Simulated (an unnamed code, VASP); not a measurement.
**One calculation of WS, two programs**

File POSCAR:

```
WS
1.0
    3.1810953945      0.0000000000      0.0000000000
   -1.5905476972      2.7549094235      0.0000000000
    0.0000000000      0.0000000000     31.9507399470
W S
2 2
Direct
    0.3333333333      0.6666666667      0.2347363477
    0.3333333333      0.6666666667      0.7652636523
    0.6666666667      0.3333333333      0.2835329282
    0.6666666667      0.3333333333      0.7164670718
```

File INCAR.step1:

```
PREC = Accurate ; ENCUT = 520
ISMEAR = 0 ; SIGMA = 0.05
LREAL = F ; LASPH = T
NELM = 100 ; LDIPOL = T
IDIPOL = 3 ; DIPOL = 0.5 0.5 0.500
GGA = PE ; ALGO = Normal
EDIFF = 1E-4 ; LWAVE = T
LCHARG = F
```

The input INCAR.step2:

```
PREC = Accurate ; ENCUT = 520
EDIFF = 1E-6 ; ISMEAR = 0
SIGMA = 0.05 ; LREAL = F
LASPH = T ; NELM = 100
ALGO = Normal ; ISIF = 2
LWAVE = F ; LCHARG = F
LDIPOL = T ; IDIPOL = 3
DIPOL = 0.5 0.5 0.500 ; METAGGA = R2SCAN
LMIXTAU = T ; IBRION = 2
NSW = 80 ; EDIFFG = -0.02
ISTART = 1
```

KPOINTS

```
Automatic mesh
0
Gamma
  9 9 1
```

Input for the unnamed code:

```yaml
crystal:
  lattice:
    - [3.1810953945, 0.0, 0.0]
    - [-1.5905476972, 2.7549094235, 0.0]
    - [0.0, 0.0, 31.950739947]
  atoms:
    - { symbol: W, position: [0.3333333333, 0.6666666667, 0.2347363477] }
    - { symbol: S, position: [0.6666666667, 0.3333333333, 0.2835329282] }
    - { symbol: S, position: [0.6666666667, 0.3333333333, 0.7164670718] }
    - { symbol: W, position: [0.3333333333, 0.6666666667, 0.7652636523] }
basis:
  ecutwfc: 500
kpoints:
  mp_grid: { grid: [9, 9, 1] }
hamiltonian:
  xc: r2scan
scf:
  occupations: { method: gaussian, width: 0.05 }
output:
  forces: true
  eigenvalues: true
relax:
  adjacent_minimum: "off"
  f_tol: 0.02
  max_steps: 60
efield:
  axis: 3
  dipole_correction: true
  ramp_width: 0.04
```

Alike in both runs: task relaxation of the atoms; functional r2SCAN; k mesh 9 × 9 × 1; occupations gaussian, width 0.05 eV; no spin polarisation.

|  | VASP | unnamed code |
| --- | --- | --- |
| version | VASP 6.6.1 | unnamed code |
| potentials or method | VASP PAW PBE potentials, release 64 (W_sv, S), cutoff 520 eV | scalar-relativistic, plane waves, PAW |
| valence electrons in the cell | 40 | 40 |

|  | VASP | unnamed code | unnamed code less VASP |
| --- | --- | --- | --- |
| gap on the k mesh at the Fermi level, each at its own relaxed structure (eV) | 0.63 | 0.62 | -0.009 |

VASP's potentials were made for PBE, not for r2SCAN.

Spin-orbit coupling is off throughout.

How long it took:

|  | unnamed code | VASP |
| --- | --- | --- |
| wall time | 39 s | not given |
| run on | 1 thread | 1 core |
| processor | Intel Xeon 6975P-C (Granite Rapids) | virtual AMD Turin |
| launch command | `dft run input.yaml --threads 1 --pin off --max-ram 2560MiB --backend cpu --events-out ev --progress --plain --runs-dir out` | `mpirun -np 1 vasp_std > vasp.out` |

Each run was timed once on a host shared with other jobs, which can slow it. The unnamed code's time covers its whole relaxation, of 4 steps. The unnamed code was a development build.
